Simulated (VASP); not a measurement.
# Be3CdSe4 (I-42m) in VASP: notebook

Be3CdSe4 is run at these levels: PBE; tasks: relaxation of cell and atoms, single point.

Everything below comes from runs of VASP 6.6.1. Logs are shortened: lines on timing, memory, paths and dates and some standing lists are left out, and cuts for length are marked.

**1. The cell of the first run**

It takes space group I-42m (No. 121, tetragonal). Conventional cell: a = 5.464 Å, b = 5.464 Å, c = 10.730 Å, α = 90.00°, β = 90.00°, γ = 90.00°. Be (site symmetry -42m) has 4 Se at 2.25 Å within 3.0 Å. Be (site symmetry -4) has 4 Se at 2.29 Å within 3.0 Å. Within 3.4 Å of Cd (site symmetry -42m) lie 4 Se at 2.61 Å. Se (site symmetry m) has 3 Be at 2.25 to 2.29 Å and 1 Cd at 2.61 Å within 3.0 Å.

**2. Relaxation of cell and atoms, PBE**

The input, INCAR:

```
SYSTEM = Be3CdSe4
ALGO = Normal ; EDIFF = 1E-6
EDIFFG = -0.01 ; ENCUT = 600
GGA = PE ; IBRION = 2
ISIF = 3 ; ISMEAR = 0
LASPH = .True. ; LCHARG = .False.
LREAL = .False. ; LWAVE = .False.
NELM = 60 ; NSW = 100
PREC = Accurate ; SIGMA = 0.02
```

The input, KPOINTS:

```
k-points
0
Gamma
  6 6 6
  0 0 0
```

The input, POSCAR:

```
Be3CdSe4
1.0
   -2.7319229915      2.7319229915      5.3651581083
    2.7319229915     -2.7319229915      5.3651581083
    2.7319229915      2.7319229915     -5.3651581083
Be Cd Se
3 1 4
Direct
    0.5000000000      0.5000000000      0.0000000000
    0.7500000000      0.2500000000      0.5000000000
    0.2500000000      0.7500000000      0.5000000000
    0.0000000000      0.0000000000      0.0000000000
    0.4153589452      0.8580801116      0.0000000000
    0.8580801116      0.4153589452      0.0000000000
    0.1419198884      0.1419198884      0.5572788336
    0.5846410548      0.5846410548      0.4427211664
```

Potentials or basis: VASP PAW PBE potentials, release 64 (Be, Cd, Se).

Run with:

```sh
> cat potpaw_PBE.64/Be/POTCAR potpaw_PBE.64/Cd/POTCAR potpaw_PBE.64/Se/POTCAR > POTCAR
> mpirun -np 1 vasp_std > vasp.out
```

OUTCAR:

```text
SYSTEM = Be3CdSe4
   EDIFF = 1E-6
   EDIFFG = -0.01
   ENCUT = 600
   GGA = PE
   IBRION = 2
   ISIF = 3
   ISMEAR = 0
   LASPH = .True.
   LREAL = .False.
   NELM = 60
   NSW = 100
   PREC = Accurate

 ion  position               nearest neighbor table
   1  0.500  0.500  0.000-   8 2.25   6 2.25   5 2.25   7 2.25
   2  0.750  0.250  0.500-   7 2.29   6 2.29   5 2.29   8 2.29
   3  0.250  0.750  0.500-   7 2.29   5 2.29   6 2.29   8 2.29
   4  0.000  0.000  0.000-   5 2.61   6 2.61   8 2.61   7 2.61
   5  0.415  0.858  0.000-   1 2.25   3 2.29   2 2.29   4 2.61
   6  0.858  0.415  0.000-   1 2.25   2 2.29   3 2.29   4 2.61
   7  0.142  0.142  0.557-   1 2.25   2 2.29   3 2.29   4 2.61
   8  0.585  0.585  0.443-   1 2.25   2 2.29   3 2.29   4 2.61

  LATTYP: Found a body centered tetragonal cell.
 ALAT       =     5.4638459830
 C/A-ratio  =     1.9638760408

  Lattice vectors:

 A1 = (  -2.7319229915,   2.7319229915,   5.3651581083)
 A2 = (   2.7319229915,  -2.7319229915,   5.3651581083)
 A3 = (   2.7319229915,   2.7319229915,  -5.3651581083)

Analysis of symmetry for initial positions (statically):
=====================================================================
 Subroutine PRICEL returns:
 Original cell was already a primitive cell.

 Routine SETGRP: Setting up the symmetry group for a
 body centered tetragonal supercell.

 Subroutine GETGRP returns: Found  8 space group operations
 (whereof  8 operations were pure point group operations)
 out of a pool of 16 trial point group operations.

The static configuration has the point symmetry D_2d.

Analysis of symmetry for dynamics (positions and initial velocities):
=====================================================================
 Subroutine PRICEL returns:
 Original cell was already a primitive cell.

 Routine SETGRP: Setting up the symmetry group for a
 body centered tetragonal supercell.

 Subroutine GETGRP returns: Found  8 space group operations
 (whereof  8 operations were pure point group operations)
 out of a pool of 16 trial point group operations.

The dynamic configuration has the point symmetry D_2d.

 Subroutine INISYM returns: Found  8 space group operations
 (whereof  8 operations are pure point group operations),
 and found     1 'primitive' translations

----------------------------------------------------------------------------------------

                                     Primitive cell

  volume of cell :     160.1694

  direct lattice vectors                    reciprocal lattice vectors
    -2.731922991  2.731922991  5.365158108     0.000000000  0.183021264  0.093193898
     2.731922991 -2.731922991  5.365158108     0.183021264  0.000000000  0.093193898
     2.731922991  2.731922991 -5.365158108     0.183021264  0.183021264  0.000000000

  length of vectors
     6.611484553  6.611484553  6.611484553     0.205382292  0.205382292  0.258831154

  position of ions in fractional coordinates (direct lattice)
     0.500000000  0.500000000  0.000000000
     0.750000000  0.250000000  0.500000000
     0.250000000  0.750000000  0.500000000
     0.000000000  0.000000000  0.000000000
     0.415358945  0.858080112  0.000000000
     0.858080112  0.415358945  0.000000000
     0.141919888  0.141919888  0.557278834
     0.584641055  0.584641055  0.442721166

  ion indices of the primitive-cell ions
   primitive index   ion index
                 1           1
                 2           2
                 3           3
                 4           4
                 5           5
                 6           6
                 7           7
                 8           8

----------------------------------------------------------------------------------------

 KPOINTS: k-points

Automatic generation of k-mesh.
 Grid dimensions read from file:
 generate k-points for:    6    6    6

 Generating k-lattice:

  Cartesian coordinates                     Fractional coordinates (reciprocal lattice)
     0.000000000  0.030503544  0.015532316     0.166666667 -0.000000000  0.000000000
     0.030503544  0.000000000  0.015532316    -0.000000000  0.166666667  0.000000000
     0.030503544  0.030503544  0.000000000     0.000000000  0.000000000  0.166666667

  Length of vectors
     0.034230382  0.034230382  0.043138526

  Shift w.r.t. Gamma in fractional coordinates (k-lattice)
     0.000000000  0.000000000  0.000000000

 Subroutine IBZKPT returns following result:
 ===========================================

 Found     30 irreducible k-points:

 Following reciprocal coordinates:
            Coordinates               Weight
  0.000000  0.000000  0.000000      1.000000
  0.166667  0.000000  0.000000      8.000000
  0.333333  0.000000  0.000000      8.000000
  0.500000  0.000000 -0.000000      4.000000
  0.166667  0.166667  0.000000      8.000000
  0.333333  0.166667 -0.000000     16.000000
[... 16 lines left out ...]
 -0.333333 -0.333333  0.166667      8.000000
 -0.166667 -0.333333  0.166667      8.000000
 [... further k-points ...]
   k-points           NKPTS =     30   k-points in BZ     NKDIM =     30   number of bands    NBANDS=     26
   number of dos      NEDOS =    301   number of ions     NIONS =      8
   total plane-waves  NPLWV = 157464
   dimension x,y,z NGX =    54 NGY =   54 NGZ =   54
   dimension x,y,z NGXF=   108 NGYF=  108 NGZF=  108
   ions per type =               3   1   4
   NGX,Y,Z   is equivalent  to a cutoff of  13.58, 13.58, 13.58 a.u.
   NGXF,Y,Z  is equivalent  to a cutoff of  27.16, 27.16, 27.16 a.u.
 SYSTEM =  Be3CdSe4
   PREC   = accura    normal or accurate (medium, high low for compatibility)
   ISTART =      0    job   : 0-new  1-cont  2-samecut
   ICHARG =      2    charge: 1-file 2-atom 10-const
   ISPIN  =      1    spin polarized calculation?
   LNONCOLLINEAR =      F non collinear calculations
   LSORBIT =      F    spin-orbit coupling
   LASPH  =      T    aspherical Exc in radial PAW
   ENCUT  =  600.0 eV  44.10 Ry    6.64 a.u.  13.20 13.20 13.20*2*pi/ulx,y,z
   NELM   =     60;   NELMIN=  2; NELMDL= -5     # of ELM steps
   EDIFF  = 0.1E-05   stopping-criterion for ELM
   LREAL  =      F    real-space projection
   EDIFFG = -.1E-01   stopping-criterion for IOM
   NSW    =    100    number of steps for IOM
   IBRION =      2    ionic relax: 0-MD 1-quasi-New 2-CG
   NFREE  =      1    steps in history (QN), initial steepest desc. (CG)
   ISIF   =      3    stress and relaxation
   ISYM   =      2    0-nonsym 1-usesym 2-fastsym
   POTIM  = 0.5000    time-step for ionic-motion
   TEBEG  =    0.0;   TEEND  =   0.0 temperature during run
   PSTRESS=    0.0 pullay stress
   NELECT =      42.0000    total number of electrons
   NUPDOWN=      -1.0000    fix difference up-down
   EMIN   =  10.00;   EMAX   =-10.00  energy-range for DOS
   EFERMI =   0.00;   METHOD = LEGACY
   ISMEAR =     0;   SIGMA  =   0.02  broadening in eV -4-tet -1-fermi 0-gaus
   EFERMI_NEDOS =   21; number of points for ismear=-14 and -15
   IALGO  =     38    algorithm
   IMIX   =      4    mixing-type and parameters
     AMIX     =   0.40;   BMIX     =  1.00
     AMIX_MAG =   1.60;   BMIX_MAG =  1.00
  volume/ion in A,a.u.               =      20.02       135.11
  Fermi-wavevector in a.u.,A,eV,Ry     =   1.047848  1.980145 14.938987  1.097985
  Thomas-Fermi vector in A             =   2.182745
   LORBIT       =      0    0 simple, 1 ext, 2 COOP (PROOUT), +10 PAW based schemes
   GGA     = PE    functional components
   LHFCALC =     F    Hartree Fock is set to
   AEXX    =    0.0000 exact exchange contribution
   IVDW    =     0    specifies the selected vdW correction
   LEPSILON=     F    determine dielectric tensor
   LRPA    =     F    only Hartree local field effects (RPA)
 conjugate gradient relaxation of ions
 non-spin polarized calculation
 Gauss-broadening in eV      SIGMA  =   0.02
  energy-cutoff  :      600.00
  volume of cell :      160.17
 maximum number of plane-waves:      5368
 NGX is ok and might be reduce to    54

--------------------------------------- Ionic step        1  -------------------------------------------

 number of electron      41.9999996 magnetization

 Free energy of the ion-electron system (eV)
  ---------------------------------------------------
  ext. energy  EPLUGINS =         0.00000000
  ---------------------------------------------------
  free energy    TOTEN  =       -31.61006181 eV

  energy without entropy =      -31.61006181  energy(sigma->0) =      -31.61006181

------------------------ aborting loop because EDIFF is reached ----------------------------------------

  FORCE on cell =-STRESS in cart. coord.  units (eV):
  Direction    XX          YY          ZZ          XY          YZ          ZX
  --------------------------------------------------------------------------------------
  -------------------------------------------------------------------------------------
  Total        0.0185010      0.0185010      0.1286221      0.0000000      0.0000000      0.0000000
  in kB        0.1850662      0.1850662      1.2866091      0.0000000      0.0000000      0.0000000
  external PRESSURE =       0.5522471 kB  Pullay stress =       0.0000000 kB
[... 153 lines left out ...]
  energy  without entropy=      -31.6106432363  energy(sigma->0) =      -31.61064324

--------------------------------------- Ionic step        5  -------------------------------------------

 number of electron      41.9999997 magnetization

 Free energy of the ion-electron system (eV)
  ---------------------------------------------------
  ext. energy  EPLUGINS =         0.00000000
  ---------------------------------------------------
  free energy    TOTEN  =       -31.61071095 eV

  energy without entropy =      -31.61071095  energy(sigma->0) =      -31.61071095

 E-fermi :   2.5867     XC(G=0):  -9.2469

 val. band max:        2.4763347042   @ k =   0.0000   0.0000   0.0000
 cond. band min:       5.0693190057   @ k =   0.0000   0.0000   0.0000
 fundamental gap:      2.5929843015
 Fermi energy:         2.5866522518

 k-point     1 :       0.0000    0.0000    0.0000
  band No.  band energies     occupation
      1     -10.8949      2.00000
      2      -9.5462      2.00000
      3      -9.5065      2.00000
      4      -9.5065      2.00000
      5      -5.1695      2.00000
      6      -5.1522      2.00000
[... 685 lines left out ...]
     25       6.5118      0.00000
     26       6.8446      0.00000

 [... further k-points ...]

------------------------ aborting loop because EDIFF is reached ----------------------------------------

  FORCE on cell =-STRESS in cart. coord.  units (eV):
  Direction    XX          YY          ZZ          XY          YZ          ZX
  --------------------------------------------------------------------------------------
  -------------------------------------------------------------------------------------
  Total        0.0176011      0.0176011      0.0311499      0.0000000     -0.0000000      0.0000000
  in kB        0.1760504      0.1760504      0.3115694      0.0000000     -0.0000000      0.0000000
  external PRESSURE =       0.2212234 kB  Pullay stress =       0.0000000 kB
[... 23 lines left out ...]
  FREE ENERGIE OF THE ION-ELECTRON SYSTEM (eV)
  ---------------------------------------------------
  free  energy   TOTEN  =       -31.6107109462 eV

  energy  without entropy=      -31.6107109462  energy(sigma->0) =      -31.61071095

 reached required accuracy - stopping structural energy minimisation
```

It took 20 min on 1 thread of AMD EPYC 7R43 (Zen 3), shared host; peak memory 0.48 GiB.

What came out:

- Free energy: -31.6107 eV
- Energy gained by relaxing: 0.1 meV/atom
- Ionic steps: 5
- Pressure after relaxing: 0.0 GPa
- Band gap on the k mesh: 2.59 eV

Forces in eV/Å, atoms in the order of the input:
```
Be   0.000  0.000  0.000
Be   0.000  0.000  0.000
Be   0.000  0.000  0.000
Cd   0.000  0.000  0.000
Se   0.001 -0.001 -0.002
Se  -0.001  0.001 -0.002
Se  -0.001 -0.001  0.002
Se   0.001  0.001  0.002
```

The path:
```
step  energy change (eV)  largest force (eV/Å)  pressure (GPa)  volume (Å³)
   1              0.0000                0.0577            0.06       160.17
   2             -0.0005                0.0249           -0.03       160.33
   3             -0.0006                0.0028           -0.09       160.44
   4             -0.0006                0.0057           -0.09       160.42
   5             -0.0006                0.0028            0.02       160.18
```

Final structure:
```yaml
crystal:
  lattice:
    - [-2.73067, 2.73067, 5.37050]
    - [2.73067, -2.73067, 5.37050]
    - [2.73067, 2.73067, -5.37050]
  atoms:
    - { symbol: Be, position: [0.50000, 0.50000, 0.00000] }
    - { symbol: Be, position: [0.75000, 0.25000, 0.50000] }
    - { symbol: Be, position: [0.25000, 0.75000, 0.50000] }
    - { symbol: Cd, position: [0.00000, 0.00000, 0.00000] }
    - { symbol: Se, position: [0.41621, 0.85789, 0.00000] }
    - { symbol: Se, position: [0.85789, 0.41621, 0.00000] }
    - { symbol: Se, position: [0.14211, 0.14211, 0.55832] }
    - { symbol: Se, position: [0.58379, 0.58379, 0.44168] }
```

**3. Single point, PBE**

The input, INCAR:

```
SYSTEM = Be3CdSe4
PREC = Accurate
ENCUT = 520
EDIFF = 1E-6
ISMEAR = 0
SIGMA = 0.15
LREAL = .FALSE.
LASPH = .TRUE.
NELM = 80
ALGO = Normal
ISIF = 2
LWAVE = .FALSE.
LCHARG = .FALSE.
GGA = PE
NBANDS = 31
```

The input, KPOINTS:

```
Automatic mesh
0
G
  3 3 3
  0 0 0
```

POSCAR is that of step 2.

Potentials or basis: VASP PAW PBE potentials, release 64 (Be, Cd, Se).

Run with:

```sh
> cat potpaw_PBE.64/Be/POTCAR potpaw_PBE.64/Cd/POTCAR potpaw_PBE.64/Se/POTCAR > POTCAR
> mpirun -np 1 vasp_std > vasp.out
```

Run time: 62 s. Hardware: 1 thread of Intel Xeon Platinum 8259CL at 2.50GHz (Skylake/Cascade Lake), shared host; peak memory 0.34 GiB.

The run converged. Its results:

- Free energy: -31.5983 eV
- Pressure: 0.1 GPa
- Largest force: 0.057 eV/Å
- Band gap on the k mesh: 2.61 eV

Forces on the atoms (eV/Å):
```
Be   0.000  0.000  0.000
Be   0.000  0.000  0.000
Be   0.000  0.000  0.000
Cd   0.000  0.000  0.000
Se  -0.029  0.029  0.039
Se   0.029 -0.029  0.039
Se   0.029  0.029 -0.039
Se  -0.029 -0.029 -0.039
```

Levels at points of the mesh, in eV from the valence-band top:
```csv
k point,band 19,band 20,band 21,band 22,band 23,band 24
"(0.00, 0.00, 0.00)",-0.29,0.00,0.00,2.61,2.76,3.62
```

Caveat: the k points lie up to 0.43 Å⁻¹ apart.

**4. Single point, PBE**

This run uses another cell than the first one, of 19.97 Å³/atom.

The input, INCAR:

```
PREC = Accurate
ENCUT = 520
EDIFF = 1E-6
ISMEAR = 0
SIGMA = 0.1
LREAL = F
LASPH = T
NELM = 60
ALGO = Normal
ISIF = 2
LWAVE = F
LCHARG = F
GGA = PE
NBANDS = 31
```

The input, KPOINTS:

```
regular mesh
0
Gamma
  4 4 4
```

The input, POSCAR:

```
Be3CdSe4
1.0
    5.4559067278      0.0000000000      0.0000000000
    0.0000000000      5.4559067278      0.0000000000
   -2.7279533639     -2.7279533639      5.3672657619
Be Cd Se
3 1 4
Direct
    0.5000000000      0.5000000000      1.0000000000
    0.2500000000      0.7500000000      0.5000000000
    0.7500000000      0.2500000000      0.5000000000
    0.0000000000      0.0000000000      0.0000000000
    0.8579890285      0.4158678908      0.2738569192
    0.4158678908      0.8579890285      0.2738569192
    0.1420109715      0.1420109715      0.7261430808
    0.5841321092      0.5841321092      0.7261430808
```

Run with:

```sh
> cat potpaw_PBE.64/Be/POTCAR potpaw_PBE.64/Cd/POTCAR potpaw_PBE.64/Se/POTCAR > POTCAR
> mpirun -np 1 vasp_std > vasp.out
```

It took 73 s on 1 thread of Intel Xeon Platinum 8259CL at 2.50GHz (Skylake/Cascade Lake), shared host; peak memory 0.31 GiB.

It converged, with:

```yaml
Free_energy: -31.6091 eV
Pressure: 0.2 GPa
Largest_force: 0.024 eV/Å
Band_gap_on_the_k_mesh: 2.61 eV
```

Forces on the atoms (eV/Å):
```
Be   0.000  0.000  0.000
Be   0.000  0.000  0.000
Be   0.000  0.000  0.000
Cd   0.000  0.000  0.000
Se  -0.014  0.014  0.014
Se   0.014 -0.014  0.014
Se   0.014  0.014 -0.014
Se  -0.014 -0.014 -0.014
```

Levels at points of the mesh, in eV from the valence-band top:
```csv
k point,band 17,band 18,band 19,band 20,band 21,band 22,band 23,band 24,band 25,band 26
"(0.00, 0.00, 0.00)",-2.26,-2.26,-0.31,0.00,0.00,2.61,2.75,3.62,5.01,5.01
"(0.50, 0.00, 0.00)",-2.32,-2.06,-1.22,-0.94,-0.89,4.16,4.59,4.85,4.90,5.31
"(0.50, 0.50, 0.00)",-1.42,-1.14,-1.01,-0.52,-0.49,3.14,3.49,4.24,5.17,5.51
"(0.00, 0.00, 0.50)",-2.09,-2.09,-1.79,-0.80,-0.80,2.90,2.90,3.09,3.56,4.39
```

(Part 1 of 2 ends here.)
